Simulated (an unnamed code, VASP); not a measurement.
# One calculation of Sr3B, two programs

```
Sr B
1.0
     0.00000    4.30904    4.30904
     4.30904    0.00000    4.30904
     4.30904    4.30904    0.00000
Sr B
3 1
Direct
  0.50000 0.50000 0.50000
  0.25000 0.25000 0.25000
  0.75000 0.75000 0.75000
  0.00000 0.00000 0.00000
```

Alike in both runs: task relaxation of cell and atoms; functional PBE; k mesh 4 × 4 × 4; occupations gaussian, width 0.1 eV; no spin polarisation.

|  | VASP | unnamed code |
| --- | --- | --- |
| version | VASP 6.6.1 | unnamed code |
| potentials or method | VASP PAW PBE potentials, release 64 (Sr_sv, B_h), cutoff 910 eV | scalar-relativistic, plane waves, PAW |
| valence electrons in the cell | 33 | 33 |

The unnamed code gave:

```
gap on the k mesh at the Fermi level, each at its own relaxed structure (eV) : none
relaxed volume (Å³/atom)                                                     : 32.55
relaxed cell length with the largest relative difference (Å)                 : 5.689
```

Question: Which values does VASP return?

Answer: gap on the k mesh at the Fermi level, each at its own relaxed structure (eV): none; relaxed volume (Å³/atom): 33.08; relaxed cell length with the largest relative difference (Å): 5.720.

A gap of «none» marks a metal or a gap that the smearing closes.

Noted on VASP's run: the volume moved by over 15 %.

Cost of the runs:

- unnamed code: 7 s of wall time on 1 thread of an Arm Neoverse V2, started by `dft run input.yaml --threads 1 --pin off --max-ram 2048MiB --backend cpu --events-out ev --progress --plain --runs-dir out`.

Each run was timed once on a shared host, so it is rough. The unnamed code's time covers its whole relaxation, of 4 steps. The unnamed code was a development build.
